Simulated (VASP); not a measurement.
Input of a VASP 6.6.1 run:

The input POSCAR:

```
SrVO3
1.0
    3.8021003776      0.0000000000      0.0000000000
    0.0000000000      3.8021003776      0.0000000000
    0.0000000000      0.0000000000      3.8021003776
Sr V O
1 1 3
Direct
    0.5000000000      0.5000000000      0.5000000000
    0.0000000000      0.0000000000      0.0000000000
    0.5000000000      0.0000000000      0.0000000000
    0.0000000000      0.5000000000      0.0000000000
    0.0000000000      0.0000000000      0.5000000000
```

INCAR.step1

```
PREC     = Accurate       # precision mode
ENCUT    = 880            # plane-wave cutoff, eV
ISMEAR   = 0              # smearing method
SIGMA    = 0.1            # smearing width, eV
LREAL    = F              # projectors in reciprocal space
LASPH    = T              # aspherical terms in the spheres
NELM     = 200            # most SCF steps
ISPIN    = 2              # spin polarisation
MAGMOM   = 0 0.9 0 0 0    # initial moments
LMAXMIX  = 4              # l up to which the mixer works
NBANDS   = 32             # bands
GGA      = PE             # functional
ALGO     = Normal         # electronic algorithm
EDIFF    = 1E-5           # SCF threshold, eV
LWAVE    = T              # write WAVECAR
LCHARG   = F              # write CHGCAR
GGA_COMPAT= F            
KPAR     = 8
```

File INCAR.step2:

```
PREC     = Accurate       # precision mode
ENCUT    = 880            # plane-wave cutoff, eV
EDIFF    = 1E-6           # SCF threshold, eV
ISMEAR   = 0              # smearing method
SIGMA    = 0.1            # smearing width, eV
LREAL    = F              # projectors in reciprocal space
LASPH    = T              # aspherical terms in the spheres
NELM     = 200            # most SCF steps
ALGO     = Normal         # electronic algorithm
ISIF     = 2              # what is computed and relaxed
LWAVE    = F              # write WAVECAR
LCHARG   = T              # write CHGCAR
ISPIN    = 2              # spin polarisation
MAGMOM   = 0 0.9 0 0 0    # initial moments
LORBIT   = 11             # projections on sites
LMAXMIX  = 4              # l up to which the mixer works
METAGGA  = R2SCAN         # meta-GGA
LMIXTAU  = T            
LVHAR    = T            
NBANDS   = 32             # bands
ISTART   = 1            
GGA_COMPAT= F            
KPAR     = 8
```

File KPOINTS:

```
regular mesh
0
Gamma
  10 10 10
```

Potentials or basis: VASP PAW PBE potentials, release 64 (Sr_sv, V_sv, O).

Command:

```console
$ cat potpaw_PBE.64/Sr_sv/POTCAR potpaw_PBE.64/V_sv/POTCAR potpaw_PBE.64/O/POTCAR > POTCAR
$ cp INCAR.step1 INCAR
$ mpirun -np 8 vasp_std > vasp.out
$ cp INCAR.step2 INCAR
$ mpirun -np 8 vasp_std > vasp.out
```

(1) Estimate the site moments.

(2) Predict the pressure.

Results:

(1) Sr +0.00; V +0.49; O -0.01 μB.

(2) 5.9 GPa.

Caveat: the cell stands under pressure; a moment this small can come from the mesh or the smearing; the PAW data sets were made with another functional, which shifts forces and pressure a little.

Run time: the r2SCAN single point behind this (5 atoms in its input) took 3.1 min of wall time on 8 MPI ranks of Intel Xeon Platinum 8488C (Sapphire Rapids). The host was shared with other jobs.
